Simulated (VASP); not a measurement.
# Ti (Fm-3m) in VASP: relaxation of cell and atoms with LDA

Aim: the relaxation of cell and atoms of Ti with LDA.

Program: VASP 6.6.1. These are calculated values, not measurements. Logs are shortened: lines on timing, memory, paths and dates and some standing lists are left out, and cuts for length are marked.

## Step 1: The cell of the first run

The structure is cubic, space group Fm-3m (No. 225). The conventional cell has a = 4.000 Å, b = 4.000 Å, c = 4.000 Å, α = 90.00°, β = 90.00°, γ = 90.00°. Ti (site symmetry m-3m) has 12 Ti at 2.83 Å within 3.7 Å.

This isn't the form of Ti at room conditions, which is hcp.

## Step 2: Relaxation of cell and atoms, LDA

INCAR

```
  PREC = Accurate
  ENCUT = 500
  EDIFF = 1E-7
  ISMEAR = 0
  SIGMA = 0.1
  LREAL = False
  LASPH = True
  NELM = 120
  ALGO = Normal
  ISIF = 3
  LWAVE = False
  LCHARG = False
  IBRION = 2
  NSW = 100
  EDIFFG = -0.002
  GGA_COMPAT = False
  NELMIN = 4
```

KPOINTS

```
Automatic mesh
0
Gamma
  18 18 18
```

POSCAR

```
Ti
1.0
    0.0000000000      2.0000333563      2.0000333563
    2.0000333563      0.0000000000      2.0000333563
    2.0000333563      2.0000333563      0.0000000000
Ti
1
Direct
    0.0000000000      0.0000000000      0.0000000000
```

Potentials or basis: VASP PAW LDA potentials, release 64 (Ti_sv).

Started as:

```bash
$ cat potpaw_LDA.64/Ti_sv/POTCAR > POTCAR
$ mpirun -np 1 vasp_std > vasp.out
```

OUTCAR:

```text
PREC = Accurate
   ENCUT = 500
   EDIFF = 1E-7
   ISMEAR = 0
   LREAL = False
   LASPH = True
   NELM = 120
   ISIF = 3
   IBRION = 2
   NSW = 100
   EDIFFG = -0.002
   NELMIN = 4

 ion  position               nearest neighbor table
   1  0.000  0.000  0.000-

  LATTYP: Found a face centered cubic cell.
 ALAT       =     4.0000667126

  Lattice vectors:

 A1 = (   0.0000000000,   2.0000333563,   2.0000333563)
 A2 = (   2.0000333563,   0.0000000000,   2.0000333563)
 A3 = (   2.0000333563,   2.0000333563,   0.0000000000)

Analysis of symmetry for initial positions (statically):
=====================================================================
 Subroutine PRICEL returns:
 Original cell was already a primitive cell.

 Routine SETGRP: Setting up the symmetry group for a
 face centered cubic supercell.

 Subroutine GETGRP returns: Found 48 space group operations
 (whereof 48 operations were pure point group operations)
 out of a pool of 48 trial point group operations.

The static configuration has the point symmetry O_h .

Analysis of symmetry for dynamics (positions and initial velocities):
=====================================================================
 Subroutine PRICEL returns:
 Original cell was already a primitive cell.

 Routine SETGRP: Setting up the symmetry group for a
 face centered cubic supercell.

 Subroutine GETGRP returns: Found 48 space group operations
 (whereof 48 operations were pure point group operations)
 out of a pool of 48 trial point group operations.

The dynamic configuration has the point symmetry O_h .

 Subroutine INISYM returns: Found 48 space group operations
 (whereof 48 operations are pure point group operations),
 and found     1 'primitive' translations

----------------------------------------------------------------------------------------

                                     Primitive cell

  volume of cell :      16.0008

  direct lattice vectors                    reciprocal lattice vectors
     0.000000000  2.000033356  2.000033356    -0.249995831  0.249995831  0.249995831
     2.000033356  0.000000000  2.000033356     0.249995831 -0.249995831  0.249995831
     2.000033356  2.000033356  0.000000000     0.249995831  0.249995831 -0.249995831

  length of vectors
     2.828474298  2.828474298  2.828474298     0.433005480  0.433005480  0.433005480

[... 95 lines left out ...]
   IALGO  =     38    algorithm
   IMIX   =      4    mixing-type and parameters
     AMIX     =   0.40;   BMIX     =  1.00
     AMIX_MAG =   1.60;   BMIX_MAG =  1.00
  volume/ion in A,a.u.               =      16.00       107.98
  Fermi-wavevector in a.u.,A,eV,Ry     =   1.487378  2.810737 30.100076  2.212293
  Thomas-Fermi vector in A             =   2.600546
   LORBIT       =      0    0 simple, 1 ext, 2 COOP (PROOUT), +10 PAW based schemes
   GGA     = CA    functional components
   LHFCALC =     F    Hartree Fock is set to
   AEXX    =    0.0000 exact exchange contribution
   IVDW    =     0    specifies the selected vdW correction
   LEPSILON=     F    determine dielectric tensor
   LRPA    =     F    only Hartree local field effects (RPA)
 conjugate gradient relaxation of ions
 non-spin polarized calculation
 Gauss-broadening in eV      SIGMA  =   0.10
  energy-cutoff  :      500.00
  volume of cell :       16.00
 maximum number of plane-waves:       419
 NGX is ok and might be reduce to    24

--------------------------------------- Ionic step        1  -------------------------------------------

 number of electron      11.9999999 magnetization

 Free energy of the ion-electron system (eV)
  ---------------------------------------------------
  ext. energy  EPLUGINS =         0.00000000
  ---------------------------------------------------
  free energy    TOTEN  =        -8.50342435 eV

  energy without entropy =       -8.49553362  energy(sigma->0) =       -8.49947899

------------------------ aborting loop because EDIFF is reached ----------------------------------------

  FORCE on cell =-STRESS in cart. coord.  units (eV):
  Direction    XX          YY          ZZ          XY          YZ          ZX
  --------------------------------------------------------------------------------------
  -------------------------------------------------------------------------------------
  Total       -0.0150792     -0.0150792     -0.0150792      0.0000000      0.0000000      0.0000000
  in kB       -1.5099010     -1.5099010     -1.5099010      0.0000000      0.0000000      0.0000000
  external PRESSURE =      -1.5099010 kB  Pullay stress =       0.0000000 kB
[... 57 lines left out ...]
--------------------------------------- Ionic step        3  -------------------------------------------

 number of electron      11.9999999 magnetization

 Free energy of the ion-electron system (eV)
  ---------------------------------------------------
  ext. energy  EPLUGINS =         0.00000000
  ---------------------------------------------------
  free energy    TOTEN  =        -8.50343262 eV

  energy without entropy =       -8.49556027  energy(sigma->0) =       -8.49949645

 E-fermi :   8.9017     XC(G=0): -12.1875

 val. band max:        8.8941187285   @ k =   0.5000   0.3333   0.1667
 cond. band min:       8.9033733852   @ k =   0.2222   0.1111   0.0000
 fundamental gap:      0.0092546567
 Fermi energy:         8.9017001040

 k-point     1 :       0.0000    0.0000    0.0000
  band No.  band energies     occupation
      1     -46.9929      2.00000
      2     -23.1077      2.00000
      3     -23.1077      2.00000
      4     -23.1077      2.00000
      5       2.6975      2.00000
      6       9.7886      0.00000
      7       9.7886      0.00000
      8       9.7886      0.00000
      9      11.5905      0.00000
     10      11.5905      0.00000
[... 287 lines left out ...]
 k-point    24 :      -0.2222    0.0556    0.0000
  band No.  band energies     occupation
      1     -46.9050      2.00000
      2     -23.5453      2.00000
      3     -23.1910      2.00000
      4     -23.1521      2.00000
      5       4.5622      2.00000
      6       8.9244      0.74861
      7      10.0389      0.00000
      8      10.1467      0.00000
      9      11.3750      0.00000
     10      11.9221      0.00000

 [... further k-points ...]

------------------------ aborting loop because EDIFF is reached ----------------------------------------

  FORCE on cell =-STRESS in cart. coord.  units (eV):
  Direction    XX          YY          ZZ          XY          YZ          ZX
  --------------------------------------------------------------------------------------
  -------------------------------------------------------------------------------------
  Total        0.0008109      0.0008109      0.0008109     -0.0000000     -0.0000000     -0.0000000
  in kB        0.0812909      0.0812909      0.0812909     -0.0000000     -0.0000000     -0.0000000
  external PRESSURE =       0.0812909 kB  Pullay stress =       0.0000000 kB
[... 16 lines left out ...]
  FREE ENERGIE OF THE ION-ELECTRON SYSTEM (eV)
  ---------------------------------------------------
  free  energy   TOTEN  =        -8.5034326217 eV

  energy  without entropy=       -8.4955602737  energy(sigma->0) =       -8.49949645

 reached required accuracy - stopping structural energy minimisation
```

Run time: 28 s. Hardware: 1 thread of Intel Xeon 8481C, shared host; peak memory 0.16 GiB.

What came out:

- Free energy: -8.5034 eV
- Relaxed volume: 15.98 Å³/atom
- Relaxed cell: a = 2.827 Å, b = 2.827 Å, c = 2.827 Å, α = 60.00°, β = 60.00°, γ = 60.00°
- Space group after relaxing (to 0.1 Å): Fm-3m (No. 225)
- Energy gained by relaxing: 0.0 meV/atom
- Ionic steps: 3
- Pressure after relaxing: 0.0 GPa
- Band gap on the k mesh: zero (bands 6 and 7 overlap by 1.40 eV)

Final structure:
```
CELL_PARAMETERS angstrom
0.00000 1.99927 1.99927
1.99927 0.00000 1.99927
1.99927 1.99927 0.00000
ATOMIC_POSITIONS crystal
Ti 0.00000 0.00000 0.00000
```
